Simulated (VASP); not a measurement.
# Al5InAs6 (R3) in VASP: further runs, part 2 of 2

VASP 6.6.1. Earlier steps stand in the parts before.

## 4. Relaxation of cell and atoms, PBE

INCAR

```
SYSTEM = Al5InAs6
  PREC = Accurate
  ENCUT = 600
  EDIFF = 1E-6
  ISMEAR = 0
  SIGMA = 0.1
  LREAL = .FALSE.
  LASPH = .TRUE.
  NELM = 80
  ALGO = Normal
  ISIF = 3
  LWAVE = .FALSE.
  LCHARG = .FALSE.
  GGA = PE
  IBRION = 2
  NSW = 90
  EDIFFG = -0.04
```

KPOINTS

```
Automatic mesh
0
G
  3 3 3
  0 0 0
```

POSCAR

```
Al5InAs6
1.0
    3.3480581200      1.9330022600      6.3564685600
   -3.3480581200      1.9330022600      6.3564685600
    0.0000000000     -3.8660045200      6.3564685600
Al In As
5 1 6
Direct
    0.8331372900      0.1664706300      0.4998039600
    0.1664706300      0.4998039600      0.8331372900
    0.4998039600      0.8331372900      0.1664706300
    0.9998039600      0.9998039600      0.9998039600
    0.6664706300      0.6664706300      0.6664706300
    0.3331372900      0.3331372900      0.3331372900
    0.7083627200      0.0416960500      0.3750293900
    0.0416960500      0.3750293900      0.7083627200
    0.3750293900      0.7083627200      0.0416960500
    0.8750293900      0.8750293900      0.8750293900
    0.2083627200      0.2083627200      0.2083627200
    0.5416960500      0.5416960500      0.5416960500
```

On the command line:

```bash
> cat potpaw_PBE.64/Al/POTCAR potpaw_PBE.64/In_d/POTCAR potpaw_PBE.64/As/POTCAR > POTCAR
> mpirun -np 1 vasp_std > vasp.out
```

Wall time 8.6 min (1 thread of AMD EPYC 9R45 (Zen 5), shared host); peak memory 0.53 GiB.

It converged, with:

```yaml
Free_energy: -54.4831 eV
Relaxed_volume: 24.42 Å³/atom
Relaxed_cell: a = 7.878 Å, b = 7.878 Å, c = 7.878 Å, α = 53.48°, β = 53.48°, γ = 53.48°
Space_group_after_relaxing_to_0.1_Å: R3 (No. 146)
Energy_gained_by_relaxing: 210.7 meV/atom
Ionic_steps: 12
Pressure_after_relaxing: 0.0 GPa
Largest_force_after_relaxing: 0.037 eV/Å
Band_gap_on_the_k_mesh: 1.33 eV
```

Forces on the atoms (eV/Å):
```
Al  -0.006 -0.010  0.035
Al  -0.006  0.010  0.035
Al   0.012  0.000  0.035
Al   0.000  0.000 -0.034
Al   0.000  0.000 -0.009
In   0.000  0.000 -0.037
As   0.017 -0.008 -0.022
As  -0.015 -0.010 -0.022
As  -0.002  0.018 -0.022
As   0.000  0.000  0.029
As   0.000  0.000  0.024
As   0.000  0.000 -0.011
```

Step by step:
```csv
step,energy change (eV),largest force (eV/Å),pressure (GPa),volume (Å³)
1,0.0000,2.2586,16.86,246.83
2,-1.6674,0.1312,-6.11,332.52
3,-2.4523,0.5501,-0.50,295.91
4,-2.4520,0.5698,-0.28,294.87
5,-2.4981,0.3264,0.04,293.07
6,-2.5165,0.1215,0.48,290.92
7,-2.5217,0.0663,-0.21,293.95
8,-2.5221,0.0777,-0.07,293.30
9,-2.5235,0.0646,-0.04,293.16
10,-2.5250,0.0865,0.01,292.88
11,-2.5265,0.0560,0.01,292.91
12,-2.5281,0.0366,-0.02,293.00
```

Final structure:
```yaml
crystal:
  lattice:
    - [3.54468, 2.04652, 6.73158]
    - [-3.54468, 2.04652, 6.73158]
    - [0.00000, -4.09305, 6.73158]
  atoms:
    - { symbol: Al, position: [0.83341, 0.16238, 0.50362] }
    - { symbol: Al, position: [0.16238, 0.50362, 0.83341] }
    - { symbol: Al, position: [0.50362, 0.83341, 0.16238] }
    - { symbol: Al, position: [0.00158, 0.00158, 0.00158] }
    - { symbol: Al, position: [0.66444, 0.66444, 0.66444] }
    - { symbol: In, position: [0.33343, 0.33343, 0.33343] }
    - { symbol: As, position: [0.72708, 0.02377, 0.37978] }
    - { symbol: As, position: [0.02377, 0.37978, 0.72708] }
    - { symbol: As, position: [0.37978, 0.72708, 0.02377] }
    - { symbol: As, position: [0.87732, 0.87732, 0.87732] }
    - { symbol: As, position: [0.20232, 0.20232, 0.20232] }
    - { symbol: As, position: [0.53988, 0.53988, 0.53988] }
```

Levels at points of the mesh, in eV from the valence-band top:
| k point | band 27 | band 28 | band 29 | band 30 | band 31 | band 32 |
| --- | --- | --- | --- | --- | --- | --- |
| (0.00, 0.00, 0.00) | -0.15 | 0.00 | 0.00 | 1.33 | 1.45 | 2.98 |

Caveat: the volume moved by over 15 % at a fixed basis, so the end points are rough; spin-orbit coupling is left out, which moves the levels of the heavy elements.

## 5. Single point, PBE

This run uses another cell than the first one, of 24.37 Å³/atom.

INCAR

```
SYSTEM = Al5InAs6
PREC = Accurate ; ENCUT = 520
EDIFF = 1E-6 ; ISMEAR = 0
SIGMA = 0.02 ; LREAL = .False.
LASPH = .True. ; NELM = 100
ALGO = Normal ; ISIF = 2
LWAVE = .False. ; LCHARG = .False.
GGA = PE ; NBANDS = 41
```

KPOINTS

```
Automatic mesh
0
Gamma
  6 6 6
  0 0 0
```

POSCAR

```
Al5InAs6
1.0
    3.5430338631      2.0455715546      6.7260116624
   -3.5430338631      2.0455715546      6.7260116624
    0.0000000000     -4.0911431092      6.7260116623
Al In As
5 1 6
Direct
    0.4960173446      0.8376426642      0.1664954982
    0.1664954982      0.4960173446      0.8376426642
    0.8376426642      0.1664954982      0.4960173446
    0.9984995067      0.9984995067      0.9984995067
    0.3357259400      0.3357259400      0.3357259400
    0.6666242757      0.6666242757      0.6666242757
    0.6201234315      0.9766919904      0.2728047693
    0.2728047693      0.6201234315      0.9766919904
    0.9766919904      0.2728047693      0.6201234315
    0.1225091204      0.1225091204      0.1225091204
    0.7976014768      0.7976014768      0.7976014768
    0.4602639023      0.4602639023      0.4602639023
```

On the command line:

```bash
> cat potpaw_PBE.64/Al/POTCAR potpaw_PBE.64/In_d/POTCAR potpaw_PBE.64/As/POTCAR > POTCAR
> mpirun -np 1 vasp_std > vasp.out
```

Run time: 8.2 min. Hardware: 1 thread of AMD EPYC 9R45 (Zen 5), shared host; peak memory 0.73 GiB.

Results (log left out):

- Free energy: -54.5150 eV
- Pressure: 0.1 GPa
- Largest force: 0.006 eV/Å
- Band gap on the k mesh: 1.35 eV

Forces in eV/Å, atoms in the order of the input:
```
Al  -0.001 -0.001  0.000
Al   0.001 -0.001  0.000
Al   0.000  0.001  0.000
Al   0.000  0.000  0.000
Al   0.000  0.000  0.006
In   0.000  0.000  0.000
As   0.003 -0.004  0.000
As   0.002  0.004  0.000
As  -0.005  0.000  0.000
As   0.000  0.000 -0.002
As   0.000  0.000 -0.005
As   0.000  0.000 -0.002
```

Levels at points of the mesh, in eV from the valence-band top:
| k point | band 27 | band 28 | band 29 | band 30 | band 31 | band 32 |
| --- | --- | --- | --- | --- | --- | --- |
| (0.00, 0.00, 0.00) | -0.15 | 0.00 | 0.00 | 1.35 | 1.45 | 3.00 |
| (0.50, 0.00, 0.00) | -1.08 | -0.96 | -0.70 | 1.69 | 1.87 | 2.81 |
| (0.50, 0.50, 0.00) | -1.19 | -1.01 | -0.82 | 1.67 | 2.63 | 2.70 |
| (0.50, 0.50, 0.50) | -0.67 | -0.40 | -0.40 | 2.11 | 2.22 | 2.60 |

Caveat: spin-orbit coupling is left out, which moves the levels of the heavy elements. A k mesh can miss the band edges.

## 6. The runs side by side

```tsv
task	cell	k mesh	cutoff (eV)	smearing	gap on the mesh (eV)	pressure (GPa)	largest force (eV/Å)
single point	a = 7.440 Å, angles 53.5°, 12 atoms, atomic positions A	3 × 3 × 3	520	gaussian 0.1 eV	1.79	16.9	2.26
single point	a = 7.871 Å, angles 53.4°, 12 atoms, atomic positions B	3 × 3 × 3	520	gaussian 0.1 eV	1.35	0.2	0.02
relaxation of cell and atoms	relaxed from a = 7.440 Å, angles 53.5°, 12 atoms, atomic positions A	3 × 3 × 3	600	gaussian 0.1 eV	1.33	0.0	0.04
single point	a = 7.873 Å, angles 53.5°, 12 atoms, atomic positions C	6 × 6 × 6	520	gaussian 0.02 eV	1.35	0.1	0.01
```

Alike in all rows: level PBE; potentials or basis VASP PAW PBE potentials, release 64 (Al, In_d, As); no spin polarisation.

Caveats: spin-orbit coupling is left out, which moves the levels of the heavy elements; the cell stands under pressure (at least some runs); forces of over 1 eV/Å act on the atoms, so gaps and moduli don't describe the material at rest (at least some runs); the volume moved by over 15 % at a fixed basis, so the end points are rough (at least some runs).

Absolute energies hang on the potentials; compare differences alone.
